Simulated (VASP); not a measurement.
Input of a VASP 6.6.1 run:

File INCAR:

```
PREC = Accurate ; ENCUT = 500
EDIFF = 1E-6 ; ISMEAR = 1
SIGMA = 0.15 ; LREAL = F
LASPH = T ; NELM = 120
ALGO = Normal ; ISIF = 2
LWAVE = F ; LCHARG = F
NBANDS = 17 ; GGA_COMPAT = F
```

KPOINTS

```
regular mesh
0
Gamma
  8 8 5
```

POSCAR

```
SrCa
1.0
    4.1283380000      0.0000000000      0.0000000000
   -2.0641690000      3.5752455834      0.0000000000
    0.0000000000      0.0000000000      6.7887450000
Sr Ca
1 1
Direct
    0.6666666667      0.3333333333      0.5000000000
    0.0000000000      0.0000000000      0.0000000000
```

Potentials or basis: VASP PAW LDA potentials, release 64 (Sr_sv, Ca_sv).

Command:

```sh
$ cat potpaw_LDA.64/Sr_sv/POTCAR potpaw_LDA.64/Ca_sv/POTCAR > POTCAR
$ mpirun -np 1 vasp_std > vasp.out
```

Q: Predict the band gap on the k mesh.

A: Zero (bands 10 and 11 overlap by 0.25 eV).

Q: Predict the pressure.

A: -1.8 GPa.

Run time: the LDA single point behind this (2 atoms in its input) took 46 s of wall time on one MPI rank of Intel Xeon 8481C. The host was shared, so the time is rough.
